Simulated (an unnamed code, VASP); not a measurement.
# BeAl3: VASP beside the unnamed code

INCAR

```
SYSTEM = BeAl3
ALGO = Normal
EDIFF = 1E-6
ENCUT = 520
GGA = PE
ISIF = 2
ISMEAR = 0
LASPH = .True.
LCHARG = .False.
LREAL = .False.
LWAVE = .False.
NBANDS = 14
NELM = 60
PREC = Accurate
SIGMA = 0.1
```

The input KPOINTS:

```
k-points
0
Gamma
  6 6 2
  0 0 0
```

POSCAR

```
BeAl3
1.0
    2.9020707100      0.0000000000      0.0000000000
   -1.4510353500      2.5132669500      0.0000000000
    0.0000000000      0.0000000000      7.9393596900
Be Al
1 3
Direct
    0.3333333300      0.6666666700      0.5000000000
    0.0000000000      0.0000000000      0.7325036900
    0.3333333300      0.6666666700      0.0000000000
    0.0000000000      0.0000000000      0.2674963100
```

Input for the unnamed code:

```yaml
crystal:
  lattice:
    - [2.90207071, 0.0, 0.0]
    - [-1.45103535, 2.51326695, 0.0]
    - [0.0, 0.0, 7.93935969]
  atoms:
    - { symbol: Be, position: [0.33333333, 0.66666667, 0.5] }
    - { symbol: Al, position: [0.0, 0.0, 0.73250369] }
    - { symbol: Al, position: [0.33333333, 0.66666667, 0.0] }
    - { symbol: Al, position: [0.0, 0.0, 0.26749631] }
basis:
  ecutwfc: 420
kpoints:
  mp_grid: { grid: [6, 6, 2] }
hamiltonian:
  xc: pbe
scf:
  occupations: { method: gaussian, width: 0.1 }
  lower_state_search: "off"
output:
  forces: true
  stress: true
  eigenvalues: true
```

Alike in both runs: task single point; functional PBE; k mesh 6 × 6 × 2; occupations gaussian, width 0.1 eV; no spin polarisation.

```csv
,VASP,unnamed code
version,VASP 6.6.1,unnamed code
potentials or method,"VASP PAW PBE potentials, release 64 (Be, Al)","scalar-relativistic, plane waves, PAW"
plane-wave cutoff (eV),520,420
valence electrons in the cell,11,11
```

The unnamed code gave:

| Quantity | Value |
| --- | --- |
| gap on the k mesh at the Fermi level (eV) | none |
| pressure (GPa) | 3.5 |
| traceless stress, the component that is largest in VASP (GPa) | 12.95 |
| rms of the force components (eV/Å) | 0.276 |

**Question.** What did VASP give for the same quantities?

**Answer.** gap on the k mesh at the Fermi level (eV): none; pressure (GPa): 3.4; traceless stress, the component that is largest in VASP (GPa): 12.97; rms of the force components (eV/Å): 0.275.

Atom by atom the forces differ by 0.001 eV/Å (rms over components). A gap of «none» marks a metal or a gap that the smearing closes. The functional is the same, so the differences come from potentials, cutoffs and numerics.

The k mesh is coarse, so the values compare programs but aren't converged.

Time and hardware:

|  | VASP | unnamed code |
| --- | --- | --- |
| wall time | not given | 2 s |
| run on | 1 core | 1 thread |
| processor | virtual AMD Turin | Arm Neoverse N1 |
| launch command | `mpirun -np 1 vasp_std > vasp.out` | `dft run input.yaml --threads 1 --pin off --max-ram 2048MiB --backend cpu --events-out ev --progress --plain --runs-dir out` |

Each run was timed once on a shared host, so it is rough. A run may also have computed things that aren't shown. The unnamed code was a development build.
